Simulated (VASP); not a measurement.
# SnBiO2 (P4mm) in VASP: a series of runs

Runs on SnBiO2. Level: PBE. Tasks: single point.

All numbers are computed with VASP 6.6.1; they aren't measurements. Logs are shortened: lines on timing, memory, paths and dates and some standing lists are left out, and cuts for length are marked.

## 1. The cell of the first run

It takes space group P4mm (No. 99, tetragonal). Conventional cell: a = 3.926 Å, b = 3.926 Å, c = 4.770 Å, α = 90.00°, β = 90.00°, γ = 90.00°. Within 3.0 Å of Sn (site symmetry 4mm) lie 4 O at 2.29 Å. Within 3.1 Å of Bi (site symmetry 4mm) lie 4 O at 2.35 Å. Within 3.0 Å of O (site symmetry 2mm) lie 2 Sn at 2.29 Å and 2 Bi at 2.35 Å and 4 O at 2.78 Å.

## 2. Single point, PBE

The input, INCAR:

```
ALGO     = Normal         # electronic algorithm
EDIFF    = 1E-6           # SCF threshold, eV
ENCUT    = 600            # plane-wave cutoff, eV
GGA      = PE             # functional
GGA_COMPAT= F            
ISIF     = 2              # what is computed and relaxed
ISMEAR   = 0              # smearing method
LASPH    = T              # aspherical terms in the spheres
LCHARG   = F              # write CHGCAR
LREAL    = F              # projectors in reciprocal space
LWAVE    = F              # write WAVECAR
NBANDS   = 28             # bands
NELM     = 120            # most SCF steps
PREC     = Accurate       # precision mode
SIGMA    = 0.2            # smearing width, eV
```

The input, KPOINTS:

```
k-points
0
Gamma
  5 5 4
```

The input, POSCAR:

```
SnBiO2
1.0
    3.9263125285      0.0000000000      0.0000000000
    0.0000000000      3.9263125285      0.0000000000
    0.0000000000      0.0000000000      4.7697026601
Sn Bi O
1 1 2
Direct
    0.0000000000      0.0000000000      0.2516847792
    0.5000000000      0.5000000000      0.7363436028
    0.0000000000      0.5000000000      0.0059858090
    0.5000000000      0.0000000000      0.0059858090
```

Potentials or basis: VASP PAW PBE potentials, release 64 (Sn_d, Bi_d, O).

On the command line:

```bash
> cat potpaw_PBE.64/Sn_d/POTCAR potpaw_PBE.64/Bi_d/POTCAR potpaw_PBE.64/O/POTCAR > POTCAR
> mpirun -np 1 vasp_std > vasp.out
```

OUTCAR:

```text
EDIFF = 1E-6
   ENCUT = 600
   GGA = PE
   ISIF = 2
   ISMEAR = 0
   LASPH = T
   LREAL = F
   NELM = 120
   PREC = Accurate

 ion  position               nearest neighbor table
   1  0.000  0.000  0.252-   3 2.29   4 2.29   3 2.29   4 2.29   2 3.61   2 3.61   2 3.61   2 3.61
                             2 3.71   2 3.71   2 3.71   2 3.71
   2  0.500  0.500  0.736-   3 2.35   4 2.35   4 2.35   3 2.35   1 3.61   1 3.61   1 3.61   1 3.61
                             1 3.71   1 3.71   1 3.71   1 3.71
   3  0.000  0.500  0.006-   1 2.29   1 2.29   2 2.35   2 2.35
   4  0.500  0.000  0.006-   1 2.29   1 2.29   2 2.35   2 2.35

  LATTYP: Found a simple tetragonal cell.
 ALAT       =     3.9263125285
 C/A-ratio  =     1.2148046355

  Lattice vectors:

 A1 = (   3.9263125285,   0.0000000000,   0.0000000000)
 A2 = (   0.0000000000,   3.9263125285,   0.0000000000)
 A3 = (   0.0000000000,   0.0000000000,   4.7697026601)

Analysis of symmetry for initial positions (statically):
=====================================================================
 Subroutine PRICEL returns:
 Original cell was already a primitive cell.

 Routine SETGRP: Setting up the symmetry group for a
 simple tetragonal supercell.

 Subroutine GETGRP returns: Found  8 space group operations
 (whereof  8 operations were pure point group operations)
 out of a pool of 16 trial point group operations.

The static configuration has the point symmetry C_4v.

Analysis of symmetry for dynamics (positions and initial velocities):
=====================================================================
 Subroutine PRICEL returns:
 Original cell was already a primitive cell.

 Routine SETGRP: Setting up the symmetry group for a
 simple tetragonal supercell.

 Subroutine GETGRP returns: Found  8 space group operations
 (whereof  8 operations were pure point group operations)
 out of a pool of 16 trial point group operations.

The dynamic configuration has the point symmetry C_4v.

 Subroutine INISYM returns: Found  8 space group operations
 (whereof  8 operations are pure point group operations),
 and found     1 'primitive' translations

----------------------------------------------------------------------------------------

                                     Primitive cell

  volume of cell :      73.5294

  direct lattice vectors                    reciprocal lattice vectors
[... 82 lines left out ...]
   ENCUT  =  600.0 eV  44.10 Ry    6.64 a.u.   7.84  7.84  9.53*2*pi/ulx,y,z
   NELM   =    120;   NELMIN=  2; NELMDL= -5     # of ELM steps
   EDIFF  = 0.1E-05   stopping-criterion for ELM
   LREAL  =      F    real-space projection
   EDIFFG = 0.1E-04   stopping-criterion for IOM
   NSW    =      0    number of steps for IOM
   IBRION =     -1    ionic relax: 0-MD 1-quasi-New 2-CG
   NFREE  =      0    steps in history (QN), initial steepest desc. (CG)
   ISIF   =      2    stress and relaxation
   ISYM   =      2    0-nonsym 1-usesym 2-fastsym
   POTIM  = 0.5000    time-step for ionic-motion
   TEBEG  =    0.0;   TEEND  =   0.0 temperature during run
   PSTRESS=    0.0 pullay stress
   NELECT =      41.0000    total number of electrons
   NUPDOWN=      -1.0000    fix difference up-down
   EMIN   =  10.00;   EMAX   =-10.00  energy-range for DOS
   EFERMI =   0.00;   METHOD = LEGACY
   ISMEAR =     0;   SIGMA  =   0.20  broadening in eV -4-tet -1-fermi 0-gaus
   EFERMI_NEDOS =   21; number of points for ismear=-14 and -15
   IALGO  =     38    algorithm
   IMIX   =      4    mixing-type and parameters
     AMIX     =   0.40;   BMIX     =  1.00
     AMIX_MAG =   1.60;   BMIX_MAG =  1.00
  volume/ion in A,a.u.               =      18.38       124.05
  Fermi-wavevector in a.u.,A,eV,Ry     =   1.347460  2.546330 24.703384  1.815648
  Thomas-Fermi vector in A             =   2.475208
   LORBIT       =      0    0 simple, 1 ext, 2 COOP (PROOUT), +10 PAW based schemes
   GGA     = PE    functional components
   LHFCALC =     F    Hartree Fock is set to
   AEXX    =    0.0000 exact exchange contribution
   IVDW    =     0    specifies the selected vdW correction
   LEPSILON=     F    determine dielectric tensor
   LRPA    =     F    only Hartree local field effects (RPA)
 non-spin polarized calculation
 Gauss-broadening in eV      SIGMA  =   0.20
  energy-cutoff  :      600.00
  volume of cell :       73.53
 maximum number of plane-waves:      2467
 NGX is ok and might be reduce to    32

 number of electron      40.9999985 magnetization

 Free energy of the ion-electron system (eV)
  ---------------------------------------------------
  ext. energy  EPLUGINS =         0.00000000
  ---------------------------------------------------
  free energy    TOTEN  =       -21.32753673 eV

  energy without entropy =      -21.29226267  energy(sigma->0) =      -21.30989970

 E-fermi :   8.0361     XC(G=0): -10.3694

 val. band max:        7.8907090205   @ k =   0.4000   0.2000   0.0000
 cond. band min:       8.0932544839   @ k =   0.2000   0.0000   0.2500
 fundamental gap:      0.2025454634
 Fermi energy:         8.0360691948

 k-point     1 :       0.0000    0.0000    0.0000
  band No.  band energies     occupation
      1     -16.3371      2.00000
      2     -16.2270      2.00000
      3     -16.2159      2.00000
      4     -16.2159      2.00000
      5     -16.1889      2.00000
      6     -14.4598      2.00000
[... 547 lines left out ...]
     27      16.6674      0.00000
     28      17.2971      0.00000

------------------------ aborting loop because EDIFF is reached ----------------------------------------

  FORCE on cell =-STRESS in cart. coord.  units (eV):
  Direction    XX          YY          ZZ          XY          YZ          ZX
  --------------------------------------------------------------------------------------
  -------------------------------------------------------------------------------------
  Total        0.0115696      0.0115696     -0.0226277      0.0000000      0.0000000      0.0000000
  in kB        0.2520968      0.2520968     -0.4930491      0.0000000      0.0000000      0.0000000
  external PRESSURE =       0.0037148 kB  Pullay stress =       0.0000000 kB

 VOLUME and BASIS-vectors are now :
 -----------------------------------------------------------------------------
  energy-cutoff  :      600.00
  volume of cell :       73.53
      direct lattice vectors                 reciprocal lattice vectors
     3.926312529  0.000000000  0.000000000     0.254691901  0.000000000  0.000000000
     0.000000000  3.926312529  0.000000000     0.000000000  0.254691901  0.000000000
     0.000000000  0.000000000  4.769702660     0.000000000  0.000000000  0.209656675

 POSITION                                       TOTAL-FORCE (eV/Angst)
 -----------------------------------------------------------------------------------
      0.00000      0.00000      1.20046        -0.000000      0.000000      0.016527
      1.96316      1.96316      3.51214         0.000000     -0.000000     -0.075971
      0.00000      1.96316      0.02855         0.000000     -0.000000      0.029722
      1.96316      0.00000      0.02855         0.000000      0.000000      0.029722
 -----------------------------------------------------------------------------------
    total drift:                                0.000000      0.000000      0.000491

  FREE ENERGIE OF THE ION-ELECTRON SYSTEM (eV)
  ---------------------------------------------------
  free  energy   TOTEN  =       -21.3275367269 eV

  energy  without entropy=      -21.2922626733  energy(sigma->0) =      -21.30989970
```

Run time: 36 s. Hardware: 1 thread of Intel Xeon (Emerald Rapids), shared host; peak memory 0.21 GiB.

Results:

| Quantity | Value |
| --- | --- |
| Free energy | -21.3275 eV |
| Pressure | 0.0 GPa |
| Largest force | 0.076 eV/Å |
| Band gap on the k mesh | zero (an odd number of electrons rules out a gap without spin polarisation) |

Forces in eV/Å, atoms in the order of the input:
```
Sn   0.000  0.000  0.017
Bi   0.000  0.000 -0.076
O    0.000  0.000  0.030
O    0.000  0.000  0.030
```

Levels at points of the mesh, in eV from the Fermi level:
```
           k point  band 18  band 19  band 20  band 21  band 22  band 23
(0.00, 0.00, 0.00)    -3.91    -3.91    -2.32     0.09     2.12     2.12
(0.00, 0.00, 0.50)    -3.95    -3.95    -3.39    -0.22     0.66     0.66
```

Caveat: spin-orbit coupling is left out, which moves the levels of the heavy elements; an odd number of electrons without spin polarisation forces a metal; a magnetic or distorted state may lie lower.

## 3. Single point, PBE

The input, INCAR:

```
PREC     = Accurate       # precision mode
ENCUT    = 600            # plane-wave cutoff, eV
EDIFF    = 1E-6           # SCF threshold, eV
ISMEAR   = 0              # smearing method
SIGMA    = 0.1            # smearing width, eV
LREAL    = False          # projectors in reciprocal space
LASPH    = True           # aspherical terms in the spheres
NELM     = 120            # most SCF steps
ALGO     = Normal         # electronic algorithm
ISIF     = 2              # what is computed and relaxed
LWAVE    = False          # write WAVECAR
LCHARG   = False          # write CHGCAR
GGA      = PE             # functional
NBANDS   = 28             # bands
GGA_COMPAT= False
```

The input, KPOINTS:

```
Automatic mesh
0
Gamma
  4 4 4
```

POSCAR is that of step 2.

Potentials or basis: VASP PAW PBE potentials, release 64 (Sn_d, Bi_d, O).

On the command line:

```bash
> cat potpaw_PBE.64/Sn_d/POTCAR potpaw_PBE.64/Bi_d/POTCAR potpaw_PBE.64/O/POTCAR > POTCAR
> mpirun -np 1 vasp_std > vasp.out
```

OUTCAR:

```text
PREC = Accurate
   ENCUT = 600
   EDIFF = 1E-6
   ISMEAR = 0
   LREAL = False
   LASPH = True
   NELM = 120
   ISIF = 2
   GGA = PE

 ion  position               nearest neighbor table
   1  0.000  0.000  0.252-   3 2.29   4 2.29   3 2.29   4 2.29   2 3.61   2 3.61   2 3.61   2 3.61
                             2 3.71   2 3.71   2 3.71   2 3.71
   2  0.500  0.500  0.736-   3 2.35   4 2.35   4 2.35   3 2.35   1 3.61   1 3.61   1 3.61   1 3.61
                             1 3.71   1 3.71   1 3.71   1 3.71
   3  0.000  0.500  0.006-   1 2.29   1 2.29   2 2.35   2 2.35
   4  0.500  0.000  0.006-   1 2.29   1 2.29   2 2.35   2 2.35

  LATTYP: Found a simple tetragonal cell.
 ALAT       =     3.9263125285
 C/A-ratio  =     1.2148046355

  Lattice vectors:

 A1 = (   3.9263125285,   0.0000000000,   0.0000000000)
 A2 = (   0.0000000000,   3.9263125285,   0.0000000000)
 A3 = (   0.0000000000,   0.0000000000,   4.7697026601)

Analysis of symmetry for initial positions (statically):
=====================================================================
 Subroutine PRICEL returns:
 Original cell was already a primitive cell.

 Routine SETGRP: Setting up the symmetry group for a
 simple tetragonal supercell.

 Subroutine GETGRP returns: Found  8 space group operations
 (whereof  8 operations were pure point group operations)
 out of a pool of 16 trial point group operations.

The static configuration has the point symmetry C_4v.

Analysis of symmetry for dynamics (positions and initial velocities):
=====================================================================
 Subroutine PRICEL returns:
 Original cell was already a primitive cell.

 Routine SETGRP: Setting up the symmetry group for a
 simple tetragonal supercell.

[... 116 lines left out ...]
   ISMEAR =     0;   SIGMA  =   0.10  broadening in eV -4-tet -1-fermi 0-gaus
   EFERMI_NEDOS =   21; number of points for ismear=-14 and -15
   IALGO  =     38    algorithm
   IMIX   =      4    mixing-type and parameters
     AMIX     =   0.40;   BMIX     =  1.00
     AMIX_MAG =   1.60;   BMIX_MAG =  1.00
  volume/ion in A,a.u.               =      18.38       124.05
  Fermi-wavevector in a.u.,A,eV,Ry     =   1.347460  2.546330 24.703384  1.815648
  Thomas-Fermi vector in A             =   2.475208
   LORBIT       =      0    0 simple, 1 ext, 2 COOP (PROOUT), +10 PAW based schemes
   GGA     = PE    functional components
   LHFCALC =     F    Hartree Fock is set to
   AEXX    =    0.0000 exact exchange contribution
   IVDW    =     0    specifies the selected vdW correction
   LEPSILON=     F    determine dielectric tensor
   LRPA    =     F    only Hartree local field effects (RPA)
 non-spin polarized calculation
 Gauss-broadening in eV      SIGMA  =   0.10
  energy-cutoff  :      600.00
  volume of cell :       73.53
 maximum number of plane-waves:      2488
 NGX is ok and might be reduce to    32

 number of electron      40.9999985 magnetization

 Free energy of the ion-electron system (eV)
  ---------------------------------------------------
  ext. energy  EPLUGINS =         0.00000000
  ---------------------------------------------------
  free energy    TOTEN  =       -21.27259635 eV

  energy without entropy =      -21.26299072  energy(sigma->0) =      -21.26779353

 E-fermi :   7.9858     XC(G=0): -10.3748

 val. band max:        7.9553633560   @ k =   0.2500   0.2500   0.0000
 cond. band min:       8.0790597628   @ k =   0.2500   0.0000   0.2500
 fundamental gap:      0.1236964069
 Fermi energy:         7.9857983436

 k-point     1 :       0.0000    0.0000    0.0000
  band No.  band energies     occupation
      1     -16.3201      2.00000
      2     -16.2045      2.00000
      3     -16.1953      2.00000
      4     -16.1953      2.00000
      5     -16.1712      2.00000
      6     -14.4919      2.00000
[... 547 lines left out ...]
     27      16.6234      0.00000
     28      17.4011      0.00000

------------------------ aborting loop because EDIFF is reached ----------------------------------------

  FORCE on cell =-STRESS in cart. coord.  units (eV):
  Direction    XX          YY          ZZ          XY          YZ          ZX
  --------------------------------------------------------------------------------------
  -------------------------------------------------------------------------------------
  Total        0.0409915      0.0409915     -0.0449516      0.0000000      0.0000000      0.0000000
  in kB        0.8931892      0.8931892     -0.9794786      0.0000000      0.0000000      0.0000000
  external PRESSURE =       0.2689666 kB  Pullay stress =       0.0000000 kB

 VOLUME and BASIS-vectors are now :
 -----------------------------------------------------------------------------
  energy-cutoff  :      600.00
  volume of cell :       73.53
      direct lattice vectors                 reciprocal lattice vectors
     3.926312529  0.000000000  0.000000000     0.254691901  0.000000000  0.000000000
     0.000000000  3.926312529  0.000000000     0.000000000  0.254691901  0.000000000
     0.000000000  0.000000000  4.769702660     0.000000000  0.000000000  0.209656675

 POSITION                                       TOTAL-FORCE (eV/Angst)
 -----------------------------------------------------------------------------------
      0.00000      0.00000      1.20046        -0.000000     -0.000000     -0.153804
      1.96316      1.96316      3.51214        -0.000000      0.000000      0.011422
      0.00000      1.96316      0.02855        -0.000000     -0.000000      0.071191
      1.96316      0.00000      0.02855         0.000000     -0.000000      0.071191
 -----------------------------------------------------------------------------------
    total drift:                                0.000000      0.000000      0.000243

  FREE ENERGIE OF THE ION-ELECTRON SYSTEM (eV)
  ---------------------------------------------------
  free  energy   TOTEN  =       -21.2725963464 eV

  energy  without entropy=      -21.2629907215  energy(sigma->0) =      -21.26779353
```

stdout:

```text
POSCAR found type information on POSCAR SnBiO
 POSCAR found :  3 types and       4 ions
 scaLAPACK will be used
 LDA part: xc-table for (Slater+PW92), standard interpolation
 POSCAR, INCAR and KPOINTS ok, starting setup
 FFT: planning ... GRIDC
 FFT: planning ... GRID_SOFT
 FFT: planning ... GRID
 WAVECAR not read
 entering main loop
```

It took 33 s on 1 thread of Intel Xeon (Emerald Rapids), shared host; peak memory 0.22 GiB.

What came out:

```
Free energy            : -21.2726 eV
Pressure               : 0.0 GPa
Largest force          : 0.154 eV/Å
Band gap on the k mesh : zero (an odd number of electrons rules out a gap without spin polarisation)
```

Forces on the atoms (eV/Å):
```
Sn   0.000  0.000 -0.154
Bi   0.000  0.000  0.011
O    0.000  0.000  0.071
O    0.000  0.000  0.071
```

Stress tensor (GPa, compression positive):
```
 0.09  0.00  0.00
 0.00  0.09  0.00
 0.00  0.00 -0.10
```

Levels at points of the mesh, in eV from the Fermi level:
```
           k point  band 16  band 17  band 18  band 19  band 20  band 21  band 22  band 23  band 24  band 25
(0.00, 0.00, 0.00)    -6.76    -4.14    -3.85    -3.85    -2.28     0.15     2.17     2.17     3.33     4.31
(0.50, 0.00, 0.00)    -5.49    -5.46    -5.34    -4.63    -3.76     0.67     1.48     2.89     4.32     4.40
(0.50, 0.50, 0.00)    -5.72    -5.08    -3.22    -3.21    -2.90    -1.90    -1.90     1.79     3.39     5.61
(0.00, 0.00, 0.50)    -6.08    -4.23    -3.89    -3.89    -3.34    -0.16     0.70     0.70     1.56     6.18
(0.50, 0.00, 0.50)    -6.13    -5.38    -5.29    -3.85    -2.65     0.56     0.96     2.41     3.90     4.86
(0.50, 0.50, 0.50)    -6.43    -5.90    -3.78    -3.22    -3.21     0.54     0.54     2.64     2.64     2.88
```

Caveat: the k points lie up to 0.40 Å⁻¹ apart, too coarse for converged energies and pressures of a metal; spin-orbit coupling is left out, which moves the levels of the heavy elements; an odd number of electrons without spin polarisation forces a metal; a magnetic or distorted state may lie lower.

(Part 1 of 2 ends here.)

The gap in the log of VASP goes by the Fermi energy; the results here count the filled bands.